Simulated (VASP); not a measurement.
# FePO3 (R-3c) in VASP: single point with r2SCAN

Aim: the single point of FePO3 with r2SCAN.

All numbers are computed with VASP 6.6.1; they aren't measurements. Logs are shortened: lines on timing, memory, paths and dates and some standing lists are left out, and cuts for length are marked.

### 1 The cell of the first run

It takes space group R-3c (No. 167, trigonal). Conventional cell: a = 4.671 Å, b = 4.671 Å, c = 13.441 Å, α = 90.00°, β = 90.00°, γ = 120.00°. Fe (site symmetry -3) has 6 O at 2.01 Å within 2.7 Å. Within 1.8 Å of P (site symmetry 32) lie 3 O at 1.36 Å. O (site symmetry 2) has 1 P at 1.36 Å within 1.8 Å.

### 2 Single point, r2SCAN

The input, POSCAR:

```
FePO3
1.0
    4.6711916900      0.0000000000      0.0000000000
   -2.3355958500      4.0453726400      0.0000000000
    0.0000000000     -2.6969117600      4.4804614800
Fe P O
2 2 6
Direct
    0.0000000000      0.0000000000      0.0000000000
    0.5000000000      0.0000000000      0.5000000000
    0.2500000000      0.5000000000      0.7500000000
    0.7500000000      0.5000000000      0.2500000000
    0.5401000000      0.5000000000      0.7500000000
    0.2500000000      0.7901000000      0.7500000000
    0.9599000000      0.2099000000      0.7500000000
    0.4599000000      0.5000000000      0.2500000000
    0.7500000000      0.2099000000      0.2500000000
    0.0401000000      0.7901000000      0.2500000000
```

The input, INCAR.step1:

```
SYSTEM = FePO3
PREC = Accurate ; ENCUT = 520
ISMEAR = -5 ; SIGMA = 0.0538
LREAL = .False. ; LASPH = .True.
NELM = 100 ; LMAXMIX = 4
NBANDS = 42 ; GGA = PE
ALGO = Normal ; EDIFF = 1E-4
LWAVE = .True. ; LCHARG = .False.
```

The input, INCAR.step2:

```
SYSTEM = FePO3
PREC = Accurate ; ENCUT = 520
EDIFF = 1E-6 ; ISMEAR = -1
SIGMA = 0.0538 ; LREAL = .False.
LASPH = .True. ; NELM = 100
ALGO = Normal ; ISIF = 2
LWAVE = .False. ; LCHARG = .False.
LMAXMIX = 4 ; METAGGA = R2SCAN
LMIXTAU = .True. ; LORBIT = 10
NBANDS = 42 ; ISTART = 1
```

The input, KPOINTS:

```
regular mesh
0
Gamma
  7 7 7
  0 0 0
```

Potentials or basis: VASP PAW PBE potentials, release 64 (Fe, P, O).

Started as:

```
$ cat potpaw_PBE.64/Fe/POTCAR potpaw_PBE.64/P/POTCAR potpaw_PBE.64/O/POTCAR > POTCAR
$ cp INCAR.step1 INCAR
$ mpirun -np 1 vasp_std > vasp.out
$ cp INCAR.step2 INCAR
$ mpirun -np 1 vasp_std > vasp.out
```

OUTCAR:

```text
SYSTEM = FePO3
   PREC = Accurate
   ENCUT = 520
   EDIFF = 1E-6
   ISMEAR = -1
   LREAL = .False.
   LASPH = .True.
   NELM = 100
   ISIF = 2
   METAGGA = R2SCAN
   LORBIT = 10
   ISTART = 1

 ion  position               nearest neighbor table
   1  0.000  0.000  0.000-   7 2.01  10 2.01   9 2.01   6 2.01   8 2.01   5 2.01   4 2.92   3 2.92
                             4 2.92   3 2.92   3 2.92   4 2.92
   2  0.500  0.000  0.500-   6 2.01   9 2.01   7 2.01  10 2.01   5 2.01   8 2.01   3 2.92   4 2.92
                             3 2.92   4 2.92   3 2.92   4 2.92
   3  0.250  0.500  0.750-   5 1.36   7 1.36   6 1.36   2 2.92   1 2.92   1 2.92   2 2.92   2 2.92
                             1 2.92
   4  0.750  0.500  0.250-   8 1.36  10 1.36   9 1.36   1 2.92   2 2.92   2 2.92   1 2.92   2 2.92
                             1 2.92
   5  0.540  0.500  0.750-   3 1.36   1 2.01   2 2.01
   6  0.250  0.790  0.750-   3 1.36   2 2.01   1 2.01
   7  0.960  0.210  0.750-   3 1.36   1 2.01   2 2.01
   8  0.460  0.500  0.250-   4 1.36   1 2.01   2 2.01
   9  0.750  0.210  0.250-   4 1.36   2 2.01   1 2.01
  10  0.040  0.790  0.250-   4 1.36   1 2.01   2 2.01

  LATTYP: Found a trigonal (rhomboedric) cell.
 ALAT       =     5.2295189181
 COS(alpha) =     0.6010650811

  Lattice vectors:

 A1 = (  -0.0000000000,  -2.6969117600,   4.4804614800)
 A2 = (   2.3355958400,   1.3484608800,   4.4804614800)
 A3 = (  -2.3355958500,   1.3484608800,   4.4804614800)

Analysis of symmetry for initial positions (statically):
=====================================================================
 Subroutine PRICEL returns:
 Original cell was already a primitive cell.

 Routine SETGRP: Setting up the symmetry group for a
 trigonal (rhombohedral) supercell.

 Subroutine GETGRP returns: Found 12 space group operations
 (whereof  6 operations were pure point group operations)
 out of a pool of 12 trial point group operations.

The static configuration has the point symmetry S_6 .
 The point group associated with its full space group is D_3d.

Analysis of symmetry for dynamics (positions and initial velocities):
=====================================================================
 Subroutine PRICEL returns:
 Original cell was already a primitive cell.

 Routine SETGRP: Setting up the symmetry group for a
 trigonal (rhombohedral) supercell.

 Subroutine GETGRP returns: Found 12 space group operations
 (whereof  6 operations were pure point group operations)
 out of a pool of 12 trial point group operations.

The dynamic configuration has the point symmetry S_6 .
 The point group associated with its full space group is D_3d.

 Subroutine INISYM returns: Found 12 space group operations
 (whereof  6 operations are pure point group operations),
 and found     1 'primitive' translations

----------------------------------------------------------------------------------------

                                     Primitive cell

  volume of cell :      84.6660

  direct lattice vectors                    reciprocal lattice vectors
     4.671191690  0.000000000  0.000000000     0.214078134  0.123598008  0.074397007
    -2.335595850  4.045372640  0.000000000     0.000000000  0.247196016  0.148794013
     0.000000000 -2.696911760  4.480461480     0.000000000  0.000000000  0.223191295

  length of vectors
     4.671191690  4.671193399  5.229518918     0.258148852  0.288523012  0.223191295

  position of ions in fractional coordinates (direct lattice)
     0.000000000  0.000000000  0.000000000
     0.500000000  0.000000000  0.500000000
     0.250000000  0.500000000  0.750000000
     0.750000000  0.500000000  0.250000000
     0.540100000  0.500000000  0.750000000
     0.250000000  0.790100000  0.750000000
     0.959900000  0.209900000  0.750000000
     0.459900000  0.500000000  0.250000000
     0.750000000  0.209900000  0.250000000
     0.040100000  0.790100000  0.250000000

  ion indices of the primitive-cell ions
   primitive index   ion index
                 1           1
                 2           2
                 3           3
                 4           4
                 5           5
                 6           6
                 7           7
                 8           8
                 9           9
                10          10

----------------------------------------------------------------------------------------

 KPOINTS: regular mesh

Automatic generation of k-mesh.
 Grid dimensions read from file:
 generate k-points for:    7    7    7

 Generating k-lattice:

  Cartesian coordinates                     Fractional coordinates (reciprocal lattice)
     0.030582591  0.017656858  0.010628144     0.142857143  0.000000000 -0.000000000
     0.000000000  0.035313717  0.021256288     0.000000000  0.142857143  0.000000000
     0.000000000  0.000000000  0.031884471     0.000000000  0.000000000  0.142857143

  Length of vectors
     0.036878407  0.041217573  0.031884471

  Shift w.r.t. Gamma in fractional coordinates (k-lattice)
     0.000000000  0.000000000  0.000000000

 Subroutine IBZKPT returns following result:
 ===========================================

 Found     44 irreducible k-points:

 Following reciprocal coordinates:
            Coordinates               Weight
  0.000000  0.000000  0.000000      1.000000
  0.142857  0.000000  0.000000      6.000000
  0.285714  0.000000  0.000000      6.000000
  0.428571  0.000000  0.000000      6.000000
  0.000000  0.142857  0.000000      6.000000
  0.142857  0.142857  0.000000     12.000000
[... 16 lines left out ...]
  0.000000  0.142857  0.142857      6.000000
  0.142857  0.142857  0.142857     12.000000
 [... further k-points ...]
   k-points           NKPTS =     44   k-points in BZ     NKDIM =     44   number of bands    NBANDS=     42
   number of dos      NEDOS =    301   number of ions     NIONS =     10
   total plane-waves  NPLWV =  51840
   dimension x,y,z NGX =    36 NGY =   36 NGZ =   40
   dimension x,y,z NGXF=    72 NGYF=   72 NGZF=   80
   ions per type =               2   2   6
   NGX,Y,Z   is equivalent  to a cutoff of  12.81, 12.81, 12.72 a.u.
   NGXF,Y,Z  is equivalent  to a cutoff of  25.62, 25.62, 25.43 a.u.
 SYSTEM =  FePO3
   PREC   = accura    normal or accurate (medium, high low for compatibility)
   ISTART =      1    job   : 0-new  1-cont  2-samecut
   ICHARG =      0    charge: 1-file 2-atom 10-const
   ISPIN  =      1    spin polarized calculation?
   LNONCOLLINEAR =      F non collinear calculations
   LSORBIT =      F    spin-orbit coupling
   LASPH  =      T    aspherical Exc in radial PAW
   ENCUT  =  520.0 eV  38.22 Ry    6.18 a.u.   8.69  8.69  9.72*2*pi/ulx,y,z
   NELM   =    100;   NELMIN=  2; NELMDL=  0     # of ELM steps
   EDIFF  = 0.1E-05   stopping-criterion for ELM
   LREAL  =      F    real-space projection
   EDIFFG = 0.1E-04   stopping-criterion for IOM
   NSW    =      0    number of steps for IOM
   IBRION =     -1    ionic relax: 0-MD 1-quasi-New 2-CG
   NFREE  =      0    steps in history (QN), initial steepest desc. (CG)
   ISIF   =      2    stress and relaxation
   ISYM   =      2    0-nonsym 1-usesym 2-fastsym
   POTIM  = 0.5000    time-step for ionic-motion
   TEBEG  =    0.0;   TEEND  =   0.0 temperature during run
   PSTRESS=    0.0 pullay stress
   NELECT =      62.0000    total number of electrons
   NUPDOWN=      -1.0000    fix difference up-down
   EMIN   =  10.00;   EMAX   =-10.00  energy-range for DOS
   EFERMI =   0.00;   METHOD = LEGACY
   ISMEAR =    -1;   SIGMA  =   0.05  broadening in eV -4-tet -1-fermi 0-gaus
   EFERMI_NEDOS =   21; number of points for ismear=-14 and -15
   IALGO  =     38    algorithm
   IMIX   =      4    mixing-type and parameters
     AMIX     =   0.40;   BMIX     =  1.00
     AMIX_MAG =   1.60;   BMIX_MAG =  1.00
  volume/ion in A,a.u.               =       8.47        57.14
  Fermi-wavevector in a.u.,A,eV,Ry     =   1.475601  2.788482 29.625320  2.177400
  Thomas-Fermi vector in A             =   2.590231
   LORBIT       =     10    0 simple, 1 ext, 2 COOP (PROOUT), +10 PAW based schemes
   METAGGA = R2SCAN    functional components
   LHFCALC =     F    Hartree Fock is set to
   AEXX    =    0.0000 exact exchange contribution
   IVDW    =     0    specifies the selected vdW correction
   LEPSILON=     F    determine dielectric tensor
   LRPA    =     F    only Hartree local field effects (RPA)
 non-spin polarized calculation
  energy-cutoff  :      520.00
  volume of cell :       84.67
 maximum number of plane-waves:      2294
   NGX = 17   NGY = 17   NGZ = 19

 number of electron      61.9999994 magnetization

 Free energy of the ion-electron system (eV)
  ---------------------------------------------------
  ext. energy  EPLUGINS =         0.00000000
  ---------------------------------------------------
  free energy    TOTEN  =       -86.91146584 eV

  energy without entropy =      -86.81669237  energy(sigma->0) =      -86.86407910

 E-fermi :  10.4773     XC(G=0): -12.9231

 val. band max:       10.4698076343   @ k =   0.2857   0.1429   0.1429
 cond. band min:      10.4822497084   @ k =   0.1429   0.4286   0.1429
 fundamental gap:      0.0124420741
 Fermi energy:        10.4773218961

 k-point     1 :       0.0000    0.0000    0.0000
  band No.  band energies     occupation
      1     -19.3675      2.00000
      2     -18.2217      2.00000
      3     -16.3170      2.00000
      4     -16.3170      2.00000
      5     -15.9211      2.00000
      6     -15.9211      2.00000
[... 34 lines left out ...]
     41      18.1636      0.00000
     42      18.4588      0.00000

 k-point     2 :       0.1429    0.0000    0.0000
  band No.  band energies     occupation
      1     -19.2968      2.00000
      2     -18.2646      2.00000
      3     -16.3129      2.00000
      4     -16.3060      2.00000
      5     -15.9729      2.00000
      6     -15.9584      2.00000
[... 34 lines left out ...]
     41      18.4297      0.00000
     42      19.1776      0.00000

 k-point     3 :       0.2857    0.0000    0.0000
  band No.  band energies     occupation
      1     -19.1041      2.00000
      2     -18.3887      2.00000
      3     -16.3053      2.00000
      4     -16.2734      2.00000
      5     -16.0957      2.00000
      6     -16.0485      2.00000
[... 34 lines left out ...]
     41      18.3498      0.00000
     42      19.0072      0.00000

 k-point     4 :       0.4286    0.0000    0.0000
  band No.  band energies     occupation
      1     -18.8441      2.00000
      2     -18.5880      2.00000
      3     -16.2852      2.00000
      4     -16.2203      2.00000
      5     -16.2175      2.00000
      6     -16.1447      2.00000
[... 844 lines left out ...]
     41      18.4833      0.00000
     42      18.7741      0.00000

 k-point    23 :       0.0000    0.1429    0.1429
  band No.  band energies     occupation
      1     -19.1725      2.00000
      2     -18.4026      2.00000
      3     -16.3257      2.00000
      4     -16.2171      2.00000
      5     -16.0956      2.00000
      6     -15.9395      2.00000
[... 34 lines left out ...]
     41      18.7632      0.00000
     42      18.8473      0.00000

 k-point    24 :       0.1429    0.1429    0.1429
  band No.  band energies     occupation
      1     -19.0197      2.00000
      2     -18.4834      2.00000
      3     -16.3682      2.00000
      4     -16.2243      2.00000
      5     -16.1615      2.00000
      6     -15.9755      2.00000
[... 34 lines left out ...]
     41      18.2328      0.00000
     42      18.5790      0.00000

 [... further k-points ...]

------------------------ aborting loop because EDIFF is reached ----------------------------------------

  FORCE on cell =-STRESS in cart. coord.  units (eV):
  Direction    XX          YY          ZZ          XY          YZ          ZX
  --------------------------------------------------------------------------------------
  -------------------------------------------------------------------------------------
  Total       60.4394554     60.4395143     11.6909859     -0.0000001      0.0000087     -0.0000000
  in kB     1143.7264223   1143.7275365    221.2344461     -0.0000014      0.0001646     -0.0000002
  external PRESSURE =     836.2294683 kB  Pullay stress =       0.0000000 kB

 VOLUME and BASIS-vectors are now :
 -----------------------------------------------------------------------------
  energy-cutoff  :      520.00
  volume of cell :       84.67
      direct lattice vectors                 reciprocal lattice vectors
     4.671191690  0.000000000  0.000000000     0.214078134  0.123598008  0.074397007
    -2.335595850  4.045372640  0.000000000     0.000000000  0.247196016  0.148794013
     0.000000000 -2.696911760  4.480461480     0.000000000  0.000000000  0.223191295

 POSITION                                       TOTAL-FORCE (eV/Angst)
 -----------------------------------------------------------------------------------
      0.00000      0.00000      0.00000        -0.000000      0.000000      0.000000
      2.33560     -1.34846      2.24023        -0.000000      0.000000      0.000000
     -0.00000      0.00000      3.36035        -0.000000      0.000000      0.000000
      2.33560      1.34846      1.12012        -0.000000      0.000000      0.000000
      1.35511      0.00000      3.36035        11.577700      0.000000     -0.000000
     -0.67756      1.17357      3.36035        -5.788850     10.026587      0.000000
      3.99364     -1.17356      3.36035        -5.788850    -10.026587     -0.000000
      0.98048      1.34846      1.12012       -11.577700      0.000000      0.000000
      3.01315      0.17490      1.12012         5.788850    -10.026587      0.000000
     -1.65804      2.52202      1.12012         5.788850     10.026587      0.000000
 -----------------------------------------------------------------------------------
    total drift:                                0.000000     -0.000000      0.000000

  FREE ENERGIE OF THE ION-ELECTRON SYSTEM (eV)
  ---------------------------------------------------
  free  energy   TOTEN  =       -86.9114658417 eV

  energy  without entropy=      -86.8166923664  energy(sigma->0) =      -86.86407910

 total charge

# of ion       s       p       d       tot
------------------------------------------
    1        0.285   0.421   6.578   7.284
    2        0.285   0.421   6.578   7.284
    3        1.016   1.956   0.000   2.973
    4        1.016   1.956   0.000   2.973
    5        1.604   3.796   0.000   5.400
    6        1.604   3.796   0.000   5.400
    7        1.604   3.796   0.000   5.400
    8        1.604   3.796   0.000   5.400
    9        1.604   3.796   0.000   5.400
   10        1.604   3.796   0.000   5.400
--------------------------------------------------
tot         12.227  27.531  13.156  52.914
```

It took 18 min on 1 thread of AMD EPYC 7R13 (Zen 3), shared host; peak memory 0.28 GiB.

Results:

| Property | Result |
| --- | --- |
| Free energy | -86.9115 eV |
| Pressure | 83.6 GPa |
| Largest force | 11.578 eV/Å |
| Band gap on the k mesh | zero (bands 31 and 32 overlap by 0.63 eV) |
| Valence electrons inside the program's atomic spheres | Fe 7.28; P 2.97; O 5.40 |

Forces on the atoms (eV/Å):
```
Fe    0.000   0.000   0.000
Fe    0.000   0.000   0.000
P     0.000   0.000   0.000
P     0.000   0.000   0.000
O    11.578   0.000   0.000
O    -5.789  10.027   0.000
O    -5.789 -10.027   0.000
O   -11.578   0.000   0.000
O     5.789 -10.027   0.000
O     5.789  10.027   0.000
```

Caveat: the cell stands under pressure; the PAW data sets were made with another functional, which shifts forces and pressure a little; the run has no spin polarisation; semilocal functionals often make such compounds metallic where correlation or magnetic order opens a gap, which also shifts bond lengths. With open d or f shells a metallic result of r2SCAN can be an artefact of self-interaction; +U or a hybrid may open a gap.
